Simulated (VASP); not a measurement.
PbC:

```
Pb C
1.0
     0.00000    3.07949    3.07949
     3.07949    0.00000    3.07949
     3.07949    3.07949    0.00000
Pb C
1 1
Direct
  0.75000 0.75000 0.75000
  0.00000 0.00000 0.00000
```

The cell was generated, and may not be a known phase.

| Quantity | Value |
| --- | --- |
| Program | VASP 6.6.1 |
| Task | relaxation of cell and atoms |
| Functional | PBE |
| Potentials or basis | VASP PAW PBE potentials, release 64 (Pb_d, C) |
| Cutoff | 600 eV |
| k mesh | 6 × 6 × 6 |
| Occupations | gaussian, width 0.2 eV |
| Spin | no spin polarisation |

At the start: pressure -11.9 GPa; volume 29.20 Å³/atom.

Q: How do energy, volume and symmetry change on relaxing?

A: Over 3 steps the energy falls by 569.5 meV/atom and the volume is 19.06 Å³/atom (-34.7 %); space group F-43m (No. 216, to 0.1 Å) before and after.

The path:
```
step  energy change (eV)  largest force (eV/Å)  pressure (GPa)  volume (Å³)
   1              0.0000                0.0000          -11.93        58.41
   2             -1.0636                0.0000           -6.01        41.89
   3             -1.1390                0.0000            0.22        38.12
```

Final structure:
```cif
data_structure
_symmetry_space_group_name_H-M 'P 1'
_symmetry_Int_Tables_number 1
_cell_length_a 3.7777
_cell_length_b 3.7777
_cell_length_c 3.7777
_cell_angle_alpha 60.000
_cell_angle_beta 60.000
_cell_angle_gamma 60.000
_cell_volume 38.12
loop_
_atom_site_label
_atom_site_type_symbol
_atom_site_fract_x
_atom_site_fract_y
_atom_site_fract_z
_atom_site_occupancy
Pb1 Pb 0.75000 0.75000 0.75000 1
C1 C 0.00000 0.00000 0.00000 1
```

Caveat: the volume moved by over 15 % at a fixed basis, so the end points are rough.

The PBE cell relaxation behind this (2 atoms in its input) needed 46 s (wall time) on one MPI rank of Intel Xeon (Emerald Rapids). The command was `mpirun -np 1 vasp_std > vasp.out`. The host was shared with other jobs.
